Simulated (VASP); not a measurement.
# InP in VASP: notebook

The runs below take InP through single point, with PBE+D3(BJ).

Everything below comes from runs of VASP 6.6.1. Logs are shortened: lines on timing, memory, paths and dates and some standing lists are left out, and cuts for length are marked.

## Step 1: The cell of the first run

The cell holds a slab with vacuum, 4 atoms: a = 4.144 Å, b = 4.144 Å, c = 18.230 Å, α = 90.00°, β = 90.00°, γ = 60.00°.

## Step 2: Single point, PBE+D3(BJ)

INCAR reads:

```
SYSTEM = InP
PREC     = Accurate       ! precision mode
ENCUT    = 400            ! plane-wave cutoff, eV
EDIFF    = 1E-6           ! SCF threshold, eV
ISMEAR   = -1             ! smearing method
SIGMA    = 0.3            ! smearing width, eV
LREAL    = .False.        ! projectors in reciprocal space
LASPH    = .True.         ! aspherical terms in the spheres
NELM     = 120            ! most SCF steps
ALGO     = Normal         ! electronic algorithm
ISIF     = 2              ! what is computed and relaxed
LWAVE    = .False.        ! write WAVECAR
LCHARG   = .True.         ! write CHGCAR
LDIPOL   = .True.       
IDIPOL   = 3            
DIPOL    = 0.5 0.5 0.500
GGA      = PE             ! functional
IVDW     = 12             ! dispersion correction
LELF     = .True.         ! ELF
LVHAR    = .True.       
LVACPOTAV= .True.       
NBANDS   = 26             ! bands
GGA_COMPAT= .False.      
NELMDL   = -8
```

KPOINTS reads:

```
regular mesh
0
Gamma
  4 4 1
  0 0 0
```

POSCAR reads:

```
InP
1.0
    4.1443528445      0.0000000000      0.0000000000
    2.0721764223      3.5891148456      0.0000000000
    0.0000000000      0.0000000000     18.2298124097
In P
2 2
Direct
    0.0000000000      0.0000000000      0.3839863978
    0.3333333333      0.3333333333      0.5696081613
    0.3333333333      0.3333333333      0.4303918387
    0.6666666667      0.6666666667      0.6160136022
```

Potentials or basis: VASP PAW PBE potentials, release 64 (In_d, P).

Launch:

```sh
$ cat potpaw_PBE.64/In_d/POTCAR potpaw_PBE.64/P/POTCAR > POTCAR
$ mpirun -np 1 vasp_std > vasp.out
```

OUTCAR:

```text
SYSTEM = InP
   PREC = Accurate
   ENCUT = 400
   EDIFF = 1E-6
   ISMEAR = -1
   LREAL = .False.
   LASPH = .True.
   NELM = 120
   ISIF = 2
   GGA = PE
   IVDW = 12
   NELMDL = -8
 IVDW          = 12

 ion  position               nearest neighbor table
   1  0.000  0.000  0.384-   3 2.54   3 2.54   3 2.54
   2  0.333  0.333  0.570-   3 2.54   4 2.54   4 2.54   4 2.54
   3  0.333  0.333  0.430-   2 2.54   1 2.54   1 2.54   1 2.54
   4  0.667  0.667  0.616-   2 2.54   2 2.54   2 2.54

  LATTYP: Found a hexagonal cell.
 ALAT       =     4.1443528445
 C/A-ratio  =     4.3987114740

  Lattice vectors:

 A1 = (  -2.0721764223,  -3.5891148456,   0.0000000000)
 A2 = (   4.1443528445,   0.0000000000,   0.0000000000)
 A3 = (   0.0000000000,   0.0000000000,  18.2298124097)

Analysis of symmetry for initial positions (statically):
=====================================================================
 Subroutine PRICEL returns:
 Original cell was already a primitive cell.

 Routine SETGRP: Setting up the symmetry group for a
 hexagonal supercell.

 Subroutine GETGRP returns: Found  6 space group operations
 (whereof  6 operations were pure point group operations)
 out of a pool of 24 trial point group operations.

The static configuration has the point symmetry C_3v.

Analysis of symmetry for dynamics (positions and initial velocities):
=====================================================================
 Subroutine PRICEL returns:
 Original cell was already a primitive cell.

 Routine SETGRP: Setting up the symmetry group for a
 hexagonal supercell.

 Subroutine GETGRP returns: Found  6 space group operations
 (whereof  6 operations were pure point group operations)
 out of a pool of 24 trial point group operations.

The dynamic configuration has the point symmetry C_3v.

 Subroutine INISYM returns: Found  6 space group operations
 (whereof  6 operations are pure point group operations),
 and found     1 'primitive' translations

----------------------------------------------------------------------------------------

                                     Primitive cell

  volume of cell :     271.1604

  direct lattice vectors                    reciprocal lattice vectors
     4.144352845  0.000000000  0.000000000     0.241292196 -0.139310114  0.000000000
     2.072176422  3.589114846  0.000000000     0.000000000  0.278620229  0.000000000
     0.000000000  0.000000000 18.229812410     0.000000000  0.000000000  0.054855200

  length of vectors
     4.144352845  4.144352845 18.229812410     0.278620229  0.278620229  0.054855200

  position of ions in fractional coordinates (direct lattice)
     0.000000000  0.000000000  0.383986398
     0.333333333  0.333333333  0.569608161
     0.333333333  0.333333333  0.430391839
     0.666666667  0.666666667  0.616013602

  ion indices of the primitive-cell ions
   primitive index   ion index
                 1           1
                 2           2
                 3           3
                 4           4

----------------------------------------------------------------------------------------

 KPOINTS: regular mesh

Automatic generation of k-mesh.
 Grid dimensions read from file:
 generate k-points for:    4    4    1

 Generating k-lattice:

  Cartesian coordinates                     Fractional coordinates (reciprocal lattice)
     0.060323049 -0.034827529  0.000000000     0.250000000  0.000000000  0.000000000
     0.000000000  0.069655057  0.000000000     0.000000000  0.250000000  0.000000000
     0.000000000  0.000000000  0.054855200     0.000000000  0.000000000  1.000000000

  Length of vectors
     0.069655057  0.069655057  0.054855200

  Shift w.r.t. Gamma in fractional coordinates (k-lattice)
     0.000000000  0.000000000  0.000000000

 Subroutine IBZKPT returns following result:
 ===========================================

 Found      4 irreducible k-points:

 Following reciprocal coordinates:
            Coordinates               Weight
  0.000000  0.000000  0.000000      1.000000
  0.250000 -0.000000  0.000000      6.000000
  0.500000 -0.000000  0.000000      3.000000
  0.500000  0.250000  0.000000      6.000000
   k-points           NKPTS =      4   k-points in BZ     NKDIM =      4   number of bands    NBANDS=     26
   number of dos      NEDOS =    301   number of ions     NIONS =      4
   total plane-waves  NPLWV =  94080
   dimension x,y,z NGX =    28 NGY =   28 NGZ =  120
   dimension x,y,z NGXF=    56 NGYF=   56 NGZF=  240
   ions per type =               2   2
   NGX,Y,Z   is equivalent  to a cutoff of  11.23, 11.23, 10.94 a.u.
   NGXF,Y,Z  is equivalent  to a cutoff of  22.46, 22.46, 21.89 a.u.
 SYSTEM =  InP
   PREC   = accura    normal or accurate (medium, high low for compatibility)
   ISTART =      0    job   : 0-new  1-cont  2-samecut
   ICHARG =      2    charge: 1-file 2-atom 10-const
   ISPIN  =      1    spin polarized calculation?
   LNONCOLLINEAR =      F non collinear calculations
   LSORBIT =      F    spin-orbit coupling
   LASPH  =      T    aspherical Exc in radial PAW
   ENCUT  =  400.0 eV  29.40 Ry    5.42 a.u.   6.76  6.76 29.73*2*pi/ulx,y,z
   NELM   =    120;   NELMIN=  2; NELMDL= -8     # of ELM steps
   EDIFF  = 0.1E-05   stopping-criterion for ELM
   LREAL  =      F    real-space projection
   EDIFFG = 0.1E-04   stopping-criterion for IOM
   NSW    =      0    number of steps for IOM
   IBRION =     -1    ionic relax: 0-MD 1-quasi-New 2-CG
   NFREE  =      0    steps in history (QN), initial steepest desc. (CG)
   ISIF   =      2    stress and relaxation
   ISYM   =      2    0-nonsym 1-usesym 2-fastsym
   POTIM  = 0.5000    time-step for ionic-motion
   TEBEG  =    0.0;   TEEND  =   0.0 temperature during run
   PSTRESS=    0.0 pullay stress
   NELECT =      36.0000    total number of electrons
   NUPDOWN=      -1.0000    fix difference up-down
   EMIN   =  10.00;   EMAX   =-10.00  energy-range for DOS
   EFERMI =   0.00;   METHOD = LEGACY
   ISMEAR =    -1;   SIGMA  =   0.30  broadening in eV -4-tet -1-fermi 0-gaus
   EFERMI_NEDOS =   21; number of points for ismear=-14 and -15
   IALGO  =     38    algorithm
   IMIX   =      4    mixing-type and parameters
     AMIX     =   0.40;   BMIX     =  1.00
     AMIX_MAG =   1.60;   BMIX_MAG =  1.00
  volume/ion in A,a.u.               =      67.79       457.47
  Fermi-wavevector in a.u.,A,eV,Ry     =   0.835155  1.578213  9.489836  0.697483
  Thomas-Fermi vector in A             =   1.948666
   LORBIT       =      0    0 simple, 1 ext, 2 COOP (PROOUT), +10 PAW based schemes
   GGA     = PE    functional components
   LHFCALC =     F    Hartree Fock is set to
   AEXX    =    0.0000 exact exchange contribution
   IVDW    =    12    specifies the selected vdW correction
   LEPSILON=     F    determine dielectric tensor
   LRPA    =     F    only Hartree local field effects (RPA)
 non-spin polarized calculation
  energy-cutoff  :      400.00
  volume of cell :      271.16
 maximum number of plane-waves:      4958
 NGX is ok and might be reduce to    28

 number of electron      35.9999998 magnetization

 dipolmoment           0.000000      0.000000      0.159469 electrons x Angstroem

 Free energy of the ion-electron system (eV)
  ---------------------------------------------------
  ext. energy  EPLUGINS =         0.00000000
  ---------------------------------------------------
  free energy    TOTEN  =       -15.25468149 eV

  energy without entropy =      -14.70761684  energy(sigma->0) =      -14.98114917

 E-fermi :  -0.8468     XC(G=0):  -4.2255

 val. band max:       -0.9601454331   @ k =   0.0000   0.0000   0.0000
 cond. band min:      -0.4293243045   @ k =   0.5000   0.2500   0.0000
 fundamental gap:      0.5308211286
 Fermi energy:        -0.8468425717

 k-point     1 :       0.0000    0.0000    0.0000
  band No.  band energies     occupation
      1     -15.7316      2.00000
      2     -15.6671      2.00000
      3     -15.6671      2.00000
      4     -15.5618      2.00000
      5     -15.5618      2.00000
      6     -15.1524      2.00000
[... 18 lines left out ...]
     25       4.0100      0.00000
     26       4.1341      0.00000

 k-point     2 :       0.2500   -0.0000    0.0000
  band No.  band energies     occupation
      1     -15.7684      2.00000
      2     -15.6582      2.00000
      3     -15.6537      2.00000
      4     -15.5696      2.00000
      5     -15.5404      2.00000
      6     -15.1290      2.00000
[... 18 lines left out ...]
     25       4.2027      0.00000
     26       4.7580      0.00000

 k-point     3 :       0.5000   -0.0000    0.0000
  band No.  band energies     occupation
      1     -15.8142      2.00000
      2     -15.6474      2.00000
      3     -15.6424      2.00000
      4     -15.5722      2.00000
      5     -15.5113      2.00000
      6     -15.1278      2.00000
[... 18 lines left out ...]
     25       4.9715      0.00000
     26       5.7379      0.00000

 k-point     4 :       0.5000    0.2500    0.0000
  band No.  band energies     occupation
      1     -15.8013      2.00000
      2     -15.6557      2.00000
      3     -15.6376      2.00000
      4     -15.5679      2.00000
      5     -15.5267      2.00000
      6     -15.1107      2.00000
[... 18 lines left out ...]
     25       4.6521      0.00000
     26       4.9851      0.00000

------------------------ aborting loop because EDIFF is reached ----------------------------------------

 Edisp (eV)   -0.84784

 E8    (eV) :    -0.3933

  FORCE on cell =-STRESS in cart. coord.  units (eV):
  Direction    XX          YY          ZZ          XY          YZ          ZX
  --------------------------------------------------------------------------------------
  -------------------------------------------------------------------------------------
  Total       0.45880     0.45880     1.66726     0.00000     0.00000    -0.00000
  in kB       2.71088     2.71088     9.85117     0.00000     0.00000    -0.00000
  external pressure =        5.09 kB  Pullay stress =        0.00 kB

 VOLUME and BASIS-vectors are now :
 -----------------------------------------------------------------------------
  energy-cutoff  :      400.00
  volume of cell :      271.16
      direct lattice vectors                 reciprocal lattice vectors
     4.144352845  0.000000000  0.000000000     0.241292196 -0.139310114  0.000000000
     2.072176422  3.589114846  0.000000000     0.000000000  0.278620229  0.000000000
     0.000000000  0.000000000 18.229812410     0.000000000  0.000000000  0.054855200

 POSITION                                       TOTAL-FORCE (eV/Angst)
 -----------------------------------------------------------------------------------
      0.00000      0.00000      7.00000         0.000000     -0.000000      0.127529
      2.07218      1.19637     10.38385        -0.000000      0.000000      0.731125
      2.07218      1.19637      7.84596         0.000000      0.000000     -0.847203
      4.14435      2.39274     11.22981         0.000000     -0.000000     -0.011451
 -----------------------------------------------------------------------------------
    total drift:                               -0.000001     -0.000000      0.000354

  FREE ENERGIE OF THE ION-ELECTRON SYSTEM (eV)
  ---------------------------------------------------
  free  energy   TOTEN  =       -16.1025233943 eV

  energy  without entropy=      -15.5554587461  energy(sigma->0) =      -15.82899107

 vacuum level on the upper side and lower side of the slab         4.711         2.771
```

Run time: 56 s. Hardware: 1 thread of Intel Xeon (Emerald Rapids), shared host; peak memory 0.29 GiB.

Results:

- Free energy: -16.1025 eV
- Largest force: 0.847 eV/Å
- Band gap on the k mesh: 0.53 eV (least direct gap 0.71 eV)
- Dispersion energy per atom: -0.212 eV

Forces on the atoms (eV/Å):
```
In   0.000  0.000  0.128
In   0.000  0.000  0.731
P    0.000  0.000 -0.847
P    0.000  0.000 -0.011
```

Levels at points of the mesh, in eV from the valence-band top:
```
           k point  band 14  band 15  band 16  band 17  band 18  band 19  band 20  band 21  band 22  band 23
(0.00, 0.00, 0.00)    -1.68    -1.11    -1.11     0.00     0.00     0.71     1.46     2.18     3.84     4.12
(0.50, 0.00, 0.00)    -5.33    -2.59    -2.33    -1.18    -0.92     0.61     1.87     2.72     3.58     5.02
```

Caveat: the k points lie up to 0.44 Å⁻¹ apart; so wide a smearing shifts energies and pressures; semilocal functionals underestimate gaps, and a narrow one can read as zero; spin-orbit coupling is left out, which moves the levels of the heavy elements.

## Step 3: Single point, PBE+D3(BJ)

INCAR reads:

```
SYSTEM = InP
  PREC = Accurate
  ENCUT = 400
  EDIFF = 1E-6
  ISMEAR = -1
  SIGMA = 0.3
  LREAL = .False.
  LASPH = .True.
  NELM = 120
  ALGO = Normal
  ISIF = 2
  LWAVE = .False.
  LCHARG = .True.
  LDIPOL = .True.
  IDIPOL = 3
  DIPOL = 0.5 0.5 0.500
  GGA = PE
  IVDW = 12
  LELF = .True.
  LVHAR = .True.
  LVACPOTAV = .True.
  NBANDS = 16
  GGA_COMPAT = .False.
  NELMDL = -8
```

KPOINTS reads:

```
Automatic mesh
0
Gamma
  4 4 1
  0 0 0
```

POSCAR reads:

```
InP
1.0
    4.1443528445      0.0000000000      0.0000000000
    2.0721764223      3.5891148456      0.0000000000
    0.0000000000      0.0000000000     14.8459624819
In P
1 1
Direct
    0.0000000000      0.0000000000      0.4715086683
    0.3333333333      0.3333333333      0.5284913317
```

Potentials or basis: VASP PAW PBE potentials, release 64 (In_d, P).

Launch:

```sh
$ cat potpaw_PBE.64/In_d/POTCAR potpaw_PBE.64/P/POTCAR > POTCAR
$ mpirun -np 1 vasp_std > vasp.out
```

OUTCAR:

```text
SYSTEM = InP
   PREC = Accurate
   ENCUT = 400
   EDIFF = 1E-6
   ISMEAR = -1
   LREAL = .False.
   LASPH = .True.
   NELM = 120
   ISIF = 2
   GGA = PE
   IVDW = 12
   NELMDL = -8
 IVDW          = 12

 ion  position               nearest neighbor table
   1  0.000  0.000  0.472-   2 2.54   2 2.54   2 2.54
   2  0.333  0.333  0.528-   1 2.54   1 2.54   1 2.54

  LATTYP: Found a hexagonal cell.
 ALAT       =     4.1443528445
 C/A-ratio  =     3.5822148931

  Lattice vectors:

 A1 = (  -2.0721764223,  -3.5891148456,   0.0000000000)
 A2 = (   4.1443528445,   0.0000000000,   0.0000000000)
[... 245 lines left out ...]

  FORCE on cell =-STRESS in cart. coord.  units (eV):
  Direction    XX          YY          ZZ          XY          YZ          ZX
  --------------------------------------------------------------------------------------
  -------------------------------------------------------------------------------------
  Total      -0.21600    -0.21600    -0.55508    -0.00000     0.00000     0.00000
  in kB      -1.56719    -1.56719    -4.02732    -0.00000     0.00000     0.00000
  external pressure =       -2.39 kB  Pullay stress =        0.00 kB

 VOLUME and BASIS-vectors are now :
 -----------------------------------------------------------------------------
  energy-cutoff  :      400.00
  volume of cell :      220.83
      direct lattice vectors                 reciprocal lattice vectors
     4.144352845  0.000000000  0.000000000     0.241292196 -0.139310114  0.000000000
     2.072176422  3.589114846  0.000000000     0.000000000  0.278620229  0.000000000
     0.000000000  0.000000000 14.845962482     0.000000000  0.000000000  0.067358381

 POSITION                                       TOTAL-FORCE (eV/Angst)
 -----------------------------------------------------------------------------------
      0.00000      0.00000      7.00000         0.000000     -0.000000      0.637360
      2.07218      1.19637      7.84596        -0.000000      0.000000     -0.637360
 -----------------------------------------------------------------------------------
    total drift:                                0.000000      0.000000     -0.000576

  FREE ENERGIE OF THE ION-ELECTRON SYSTEM (eV)
  ---------------------------------------------------
  free  energy   TOTEN  =        -7.6659847336 eV

  energy  without entropy=       -7.5129631113  energy(sigma->0) =       -7.58947392

 vacuum level on the upper side and lower side of the slab         2.955         1.492
```

OSZICAR:

```text
N       E                     dE             d eps       ncg     rms          rms(c)
DAV:   1     0.112337828907E+03    0.11234E+03   -0.63848E+03   128   0.705E+02
DAV:   2     0.913826610031E+00   -0.11142E+03   -0.10898E+03   168   0.205E+02
DAV:   3    -0.780757313511E+01   -0.87214E+01   -0.86823E+01   152   0.714E+01
[... 18 lines left out ...]
DAV:  22    -0.739961317709E+01   -0.41579E-04   -0.57816E-06   128   0.113E-02    0.364E-03
DAV:  23    -0.739962329031E+01   -0.10113E-04   -0.97872E-07   112   0.374E-03    0.467E-03
DAV:  24    -0.739962607806E+01   -0.27877E-05   -0.29309E-07   120   0.213E-03    0.303E-03
DAV:  25    -0.739962744721E+01   -0.13691E-05   -0.22713E-07   112   0.301E-03    0.109E-03
DAV:  26    -0.739962752524E+01   -0.78027E-07   -0.18216E-08   136   0.773E-04
   1 F= -.76659847E+01 E0= -.75894739E+01  d E =-.153022E+00
```

stdout:

```text
POSCAR found type information on POSCAR InP
 POSCAR found :  2 types and       2 ions
 scaLAPACK will be used
 LDA part: xc-table for (Slater+PW92), standard interpolation
 POSCAR, INCAR and KPOINTS ok, starting setup
 FFT: planning ... GRIDC
 FFT: planning ... GRID_SOFT
 FFT: planning ... GRID
 WAVECAR not read
 entering main loop
 -----------------------------------------------------------------------------
|                                                                             |
|           W    W    AA    RRRRR   N    N  II  N    N   GGGG   !!!           |
|           W    W   A  A   R    R  NN   N  II  NN   N  G    G  !!!           |
|           W    W  A    A  R    R  N N  N  II  N N  N  G       !!!           |
|           W WW W  AAAAAA  RRRRR   N  N N  II  N  N N  G  GGG   !            |
|           WW  WW  A    A  R   R   N   NN  II  N   NN  G    G                |
|           W    W  A    A  R    R  N    N  II  N    N   GGGG   !!!           |
|                                                                             |
|     Did not find any points to average over, which means that no vacuum     |
|     field-free region was found. Please increase the size of  your cell     |
|     in the dimension of the dipole correction to obtain accurate            |
|     workfunction values.                                                    |
|                                                                             |
 -----------------------------------------------------------------------------
```

Run time: 48 s. Hardware: 1 thread of Intel Xeon 8481C, shared host; peak memory 0.25 GiB.

What came out:

```yaml
Free_energy: -7.6660 eV
Largest_force: 0.637 eV/Å
Band_gap_on_the_k_mesh: 1.30 eV (least direct gap 1.38 eV)
Dispersion_energy_per_atom: -0.133 eV
```

Forces on the atoms (eV/Å):
```
In   0.000  0.000  0.637
P    0.000  0.000 -0.637
```

Caveat: the k points lie up to 0.44 Å⁻¹ apart; so wide a smearing shifts energies and pressures; spin-orbit coupling is left out, which moves the levels of the heavy elements.
